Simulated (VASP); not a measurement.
# Na2Pd (P-3m1) in VASP: relaxation of cell and atoms with PBE

Aim: the relaxation of cell and atoms of Na2Pd with PBE.

Everything below comes from runs of VASP 6.6.1. Logs are shortened: lines on timing, memory, paths and dates and some standing lists are left out, and cuts for length are marked.

**1. The cell of the first run**

Symmetry: P-3m1, No. 164, trigonal system. The conventional cell has a = 3.131 Å, b = 3.131 Å, c = 7.957 Å, α = 90.00°, β = 90.00°, γ = 120.00°. Within 3.9 Å of Na (site symmetry 3m) lie 3 Pd at 2.91 Å and 9 Na at 3.13 to 3.85 Å. Within 3.8 Å of Pd (site symmetry -3m) lie 6 Na at 2.91 Å and 6 Pd at 3.13 Å.

**2. Relaxation of cell and atoms, PBE**

Contents of INCAR:

```
  PREC = Accurate
  ENCUT = 600
  EDIFF = 1E-7
  ISMEAR = -1
  SIGMA = 0.15
  LREAL = F
  LASPH = T
  NELM = 100
  ALGO = Normal
  ISIF = 3
  LWAVE = F
  LCHARG = F
  GGA = PE
  IBRION = 2
  NSW = 80
  EDIFFG = -0.001
```

Contents of KPOINTS:

```
Automatic mesh
0
Gamma
  18 18 6
```

Contents of POSCAR:

```
Na2Pd
1.0
    3.1308359509      0.0000000000      0.0000000000
   -1.5654179755      2.7113834686      0.0000000000
    0.0000000000      0.0000000000      7.9568948401
Na Pd
2 1
Direct
    0.3333333333      0.6666666667      0.7867243584
    0.6666666667      0.3333333333      0.2132756416
    0.0000000000      0.0000000000      0.5000000000
```

Potentials or basis: VASP PAW PBE potentials, release 64 (Na_pv, Pd).

Run with:

```sh
$ cat potpaw_PBE.64/Na_pv/POTCAR potpaw_PBE.64/Pd/POTCAR > POTCAR
$ mpirun -np 1 vasp_std > vasp.out
```

OUTCAR:

```text
PREC = Accurate
   ENCUT = 600
   EDIFF = 1E-7
   ISMEAR = -1
   LREAL = F
   LASPH = T
   NELM = 100
   ISIF = 3
   GGA = PE
   IBRION = 2
   NSW = 80
   EDIFFG = -0.001

 ion  position               nearest neighbor table
   1  0.333  0.667  0.787-   3 2.91   3 2.91   3 2.91
   2  0.667  0.333  0.213-   3 2.91   3 2.91   3 2.91
   3  0.000  0.000  0.500-   1 2.91   2 2.91   2 2.91   1 2.91   2 2.91   1 2.91

  LATTYP: Found a hexagonal cell.
 ALAT       =     3.1308359509
 C/A-ratio  =     2.5414601611

  Lattice vectors:

 A1 = (   3.1308359509,   0.0000000000,   0.0000000000)
 A2 = (  -1.5654179755,   2.7113834686,   0.0000000000)
 A3 = (   0.0000000000,   0.0000000000,   7.9568948401)

Analysis of symmetry for initial positions (statically):
=====================================================================
 Subroutine PRICEL returns:
 Original cell was already a primitive cell.

 Routine SETGRP: Setting up the symmetry group for a
 hexagonal supercell.

 Subroutine GETGRP returns: Found 12 space group operations
 (whereof 12 operations were pure point group operations)
 out of a pool of 24 trial point group operations.

The static configuration has the point symmetry D_3d.

Analysis of symmetry for dynamics (positions and initial velocities):
=====================================================================
 Subroutine PRICEL returns:
 Original cell was already a primitive cell.

 Routine SETGRP: Setting up the symmetry group for a
 hexagonal supercell.

 Subroutine GETGRP returns: Found 12 space group operations
 (whereof 12 operations were pure point group operations)
 out of a pool of 24 trial point group operations.

The dynamic configuration has the point symmetry D_3d.

 Subroutine INISYM returns: Found 12 space group operations
 (whereof 12 operations are pure point group operations),
 and found     1 'primitive' translations

----------------------------------------------------------------------------------------

                                     Primitive cell

  volume of cell :      67.5453

  direct lattice vectors                    reciprocal lattice vectors
     3.130835951  0.000000000  0.000000000     0.319403513  0.184407704  0.000000000
    -1.565417975  2.711383469  0.000000000     0.000000000  0.368815408  0.000000000
     0.000000000  0.000000000  7.956894840     0.000000000  0.000000000  0.125677167

[... 108 lines left out ...]
  Thomas-Fermi vector in A             =   2.296117
   LORBIT       =      0    0 simple, 1 ext, 2 COOP (PROOUT), +10 PAW based schemes
   GGA     = PE    functional components
   LHFCALC =     F    Hartree Fock is set to
   AEXX    =    0.0000 exact exchange contribution
   IVDW    =     0    specifies the selected vdW correction
   LEPSILON=     F    determine dielectric tensor
   LRPA    =     F    only Hartree local field effects (RPA)
 conjugate gradient relaxation of ions
 non-spin polarized calculation
  energy-cutoff  :      600.00
  volume of cell :       67.55
 maximum number of plane-waves:      2276
 NGX is ok and might be reduce to    28

--------------------------------------- Ionic step        1  -------------------------------------------

 number of electron      24.0000003 magnetization

 Free energy of the ion-electron system (eV)
  ---------------------------------------------------
  ext. energy  EPLUGINS =         0.00000000
  ---------------------------------------------------
  free energy    TOTEN  =        -7.75433071 eV

  energy without entropy =       -7.67113263  energy(sigma->0) =       -7.71273167

------------------------ aborting loop because EDIFF is reached ----------------------------------------

  FORCE on cell =-STRESS in cart. coord.  units (eV):
  Direction    XX          YY          ZZ          XY          YZ          ZX
  --------------------------------------------------------------------------------------
  -------------------------------------------------------------------------------------
  Total        0.0392180      0.0392180      0.0205008     -0.0000000      0.0000000     -0.0000000
  in kB        0.9302528      0.9302528      0.4862813     -0.0000000      0.0000000     -0.0000000
  external PRESSURE =       0.7822623 kB  Pullay stress =       0.0000000 kB
[... 92 lines left out ...]
  FREE ENERGIE OF THE ION-ELECTRON SYSTEM (eV)
  ---------------------------------------------------
  free  energy   TOTEN  =        -7.7544072474 eV

  energy  without entropy=       -7.6709688497  energy(sigma->0) =       -7.71268805

[... ionic steps 4 to 13 ...]

--------------------------------------- Ionic step       14  -------------------------------------------

 number of electron      23.9999998 magnetization

------------------------ aborting loop because EDIFF is reached ----------------------------------------
[... 69 lines left out ...]
--------------------------------------- Ionic step       16  -------------------------------------------

 number of electron      23.9999998 magnetization

 Free energy of the ion-electron system (eV)
  ---------------------------------------------------
  ext. energy  EPLUGINS =         0.00000000
  ---------------------------------------------------
  free energy    TOTEN  =        -7.75447224 eV

  energy without entropy =       -7.67096621  energy(sigma->0) =       -7.71271922

 E-fermi :   2.8731     XC(G=0):  -8.7390

 val. band max:        2.8604531415   @ k =   0.1667   0.0556   0.0000
 cond. band min:       2.9057850122   @ k =   0.1667   0.1667   0.0000
 fundamental gap:      0.0453318707
 Fermi energy:         2.8731306553

 k-point     1 :       0.0000    0.0000    0.0000
  band No.  band energies     occupation
      1     -21.5156      2.00000
      2     -21.4964      2.00000
      3     -21.4964      2.00000
      4     -21.4953      2.00000
      5     -21.4953      2.00000
      6     -21.4941      2.00000
[... 433 lines left out ...]
      3     -21.5411      2.00000
      4     -21.5394      2.00000
      5     -21.4822      2.00000
      6     -21.4771      2.00000
[... 8 lines left out ...]
     15       6.2433      0.00000
     16       7.8629      0.00000

 [... further k-points ...]

------------------------ aborting loop because EDIFF is reached ----------------------------------------

  FORCE on cell =-STRESS in cart. coord.  units (eV):
  Direction    XX          YY          ZZ          XY          YZ          ZX
  --------------------------------------------------------------------------------------
  -------------------------------------------------------------------------------------
  Total       -0.0028033     -0.0028033     -0.0022505      0.0000000      0.0000000      0.0000000
  in kB       -0.0664266     -0.0664266     -0.0533258      0.0000000      0.0000000      0.0000000
  external PRESSURE =      -0.0620597 kB  Pullay stress =       0.0000000 kB
[... 18 lines left out ...]
  FREE ENERGIE OF THE ION-ELECTRON SYSTEM (eV)
  ---------------------------------------------------
  free  energy   TOTEN  =        -7.7544722379 eV

  energy  without entropy=       -7.6709662094  energy(sigma->0) =       -7.71271922

 reached required accuracy - stopping structural energy minimisation
```

CONTCAR:

```text
Na2Pd
   1.00000000000000
     3.1347566248133525   -0.0000000000000721    0.0000000000000000
    -1.5673783124568008    2.7147788718090995    0.0000000000000000
     0.0000000000000000    0.0000000000000001    7.9452338756868253
  Na              Pd
     2     1
Direct
     0.3333333332999970    0.6666666667000030    0.7876059428976149
     0.6666666667000030    0.3333333332999970    0.2123940571023851
     1.0000000000000000    0.0000000000000000    0.5000000000000000

  0.00000000E+00  0.00000000E+00  0.00000000E+00
  0.00000000E+00  0.00000000E+00  0.00000000E+00
  0.00000000E+00  0.00000000E+00  0.00000000E+00
```

Run time: 11 min. Hardware: 1 thread of Intel Xeon 6975P-C (Granite Rapids), shared host; peak memory 0.43 GiB.

What came out:

```
Free energy                           : -7.7545 eV
Relaxed volume                        : 22.54 Å³/atom
Relaxed cell                          : a = 3.135 Å, b = 3.135 Å, c = 7.945 Å, α = 90.00°, β = 90.00°, γ = 120.00°
Space group after relaxing (to 0.1 Å) : P-3m1 (No. 164)
Energy gained by relaxing             : 0.0 meV/atom
Ionic steps                           : 16
Pressure after relaxing               : 0.0 GPa
Band gap on the k mesh                : zero (bands 12 and 13 overlap by 4.02 eV)
```

The path:
| step | energy change (eV) | largest force (eV/Å) | pressure (GPa) | volume (Å³) |
| --- | --- | --- | --- | --- |
| 1 | 0.0000 | 0.0174 | 0.08 | 67.55 |
| 2 | -0.0001 | 0.0120 | 0.03 | 67.65 |
| 3 | -0.0001 | 0.0082 | -0.01 | 67.72 |
| 4 | -0.0001 | 0.0065 | -0.02 | 67.76 |
| 5 | -0.0001 | 0.0063 | -0.01 | 67.74 |
| 6 | -0.0001 | 0.0056 | -0.01 | 67.70 |
| 7 | -0.0001 | 0.0051 | 0.00 | 67.67 |
| 8 | -0.0001 | 0.0029 | 0.00 | 67.65 |
| 9 | -0.0001 | 0.0000 | 0.00 | 67.61 |
| 10 | -0.0001 | 0.0004 | 0.01 | 67.60 |
| 11 | -0.0001 | 0.0000 | 0.00 | 67.61 |
| 12 | -0.0001 | 0.0003 | 0.00 | 67.61 |
| 13 | -0.0001 | 0.0005 | -0.02 | 67.62 |
| 14 | -0.0001 | 0.0006 | 0.00 | 67.62 |
| 15 | -0.0001 | 0.0005 | -0.01 | 67.62 |
| 16 | -0.0001 | 0.0003 | -0.01 | 67.62 |

Final structure:
```xyz
3
Lattice="3.1348 0.0000 0.0000 -1.5674 2.7148 0.0000 0.0000 0.0000 7.9452" Properties=species:S:1:pos:R:3 pbc="T T T"
Na    0.0000    1.8099    6.2577
Na    1.5674    0.9049    1.6875
Pd    3.1348    0.0000    3.9726
```

The gap in the log of VASP goes by the Fermi energy; the results here count the filled bands.